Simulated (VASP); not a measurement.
Crystal: Ga2AsP.

```xyz
4
Lattice="3.9313 0.0000 0.0000 0.0000 3.9313 0.0000 0.0000 0.0000 5.5532" Properties=species:S:1:pos:R:3 pbc="T T T"
P     0.0000    0.0000    0.0000
Ga    0.0000    1.9657    4.2122
Ga    1.9657    0.0000    1.3410
As    1.9657    1.9657    2.7766
```

Base run:

- Program: VASP 6.6.1
- Functional: r2SCAN
- Potentials or basis: VASP PAW PBE potentials, release 64 (P, Ga_d, As)
- Cutoff: 550 eV
- k mesh: 4 × 4 × 4
- Occupations: gaussian, width 0.01 eV
- Spin: no spin polarisation

Its results: band gap on the k mesh 1.55 eV; pressure 0.1 GPa.

Q: After a change of settings the same cell gave: band gap on the k mesh 1.92 eV (least direct gap 1.98 eV); pressure 0.3 GPa. Which change was it?
A. functional from r2SCAN to HSE06; cutoff from 550 eV to 400 eV; k mesh from 4 × 4 × 4 to 4 × 4 × 2
B. functional from r2SCAN to LDA; potentials or basis from VASP PAW PBE potentials, release 64 (P, Ga_d, As) to VASP PAW LDA potentials, release 64 (P, Ga_d, As); cutoff from 550 eV to 500 eV
C. functional from r2SCAN to PBE; cutoff from 550 eV to 500 eV; k mesh from 4 × 4 × 4 to 2 × 2 × 2
D. functional from r2SCAN to PBE; cutoff from 550 eV to 500 eV; occupations from gaussian, width 0.01 eV to methfessel-paxton, width 0.05 eV

A: A.

Caveats: some runs use coarse meshes; the PAW data sets were made with another functional, which shifts forces and pressure a little.

Wall times with 4 atoms in the input: LDA single point, 26 s; PBE single point (6 runs), 15 to 34 s each; r2SCAN single point, 2 min; HSE06 single point, 19 min. They ran on one MPI rank of Intel Xeon Platinum 8259CL (Skylake/Cascade Lake). Launch command: `mpirun -np 1 vasp_std > vasp.out`. The times give a sense of scale, and aren't a controlled comparison. The hosts were shared, so the times are rough.
